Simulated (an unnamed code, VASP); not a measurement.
**Two plane-wave programs on GaN**

```xyz
12
Lattice="2.2535 -2.2535 0.0000 2.2535 0.0000 -2.2535 12.3943 7.3239 7.3239" Properties=species:S:1:pos:R:3 pbc="T T T"
Ga    3.5677   -0.9393   -0.9393
Ga    8.0747    8.0747    8.0747
Ga    3.5677    1.3142    1.3142
Ga    8.0747    3.5677    3.5677
Ga    3.5677    3.5677    3.5677
Ga    8.0747    5.8212    5.8212
N     6.9480    2.4410    2.4410
N     6.9480    0.1875    0.1875
N     6.9480    4.6945    4.6945
N    11.4550    6.9480    6.9480
N     6.9480    6.9480    6.9480
N     2.4410    0.1875    0.1875
```

Alike in both runs: task single point; functional PBE; k mesh 10 × 10 × 2; occupations gaussian, width 0.05 eV; no spin polarisation.

|  | VASP | unnamed code |
| --- | --- | --- |
| version | VASP 6.6.1 | unnamed code |
| potentials or method | VASP PAW PBE potentials, release 64 (Ga_d, N), cutoff 520 eV | scalar-relativistic, plane waves, PAW |
| valence electrons in the cell | 108 | 108 |

```tsv
	VASP	unnamed code	unnamed code less VASP
gap on the k mesh at the Fermi level (eV)	1.35	1.34	-0.010
least direct gap on the mesh (eV)	1.35	1.34	-0.010
pressure (GPa)	3.7	3.7	-0.04
traceless stress, the component that is largest in VASP (GPa)	1.59	1.60	+0.013
rms of the force components (eV/Å)	0.269	0.271	+0.0016
```

Atom by atom the forces differ by 0.002 eV/Å (rms over components).

Run times:

- unnamed code: 7.9 s of wall time on 2 threads of an AMD EPYC 9R45 (Zen 5), started by `dft run input.yaml --threads 2 --pin off --max-ram 5120MiB --backend cpu --events-out ev --progress --plain --runs-dir out`.

Each time is that of a single run on a shared host, so it is rough. A run may also have computed things that aren't shown. The unnamed code was a development build.
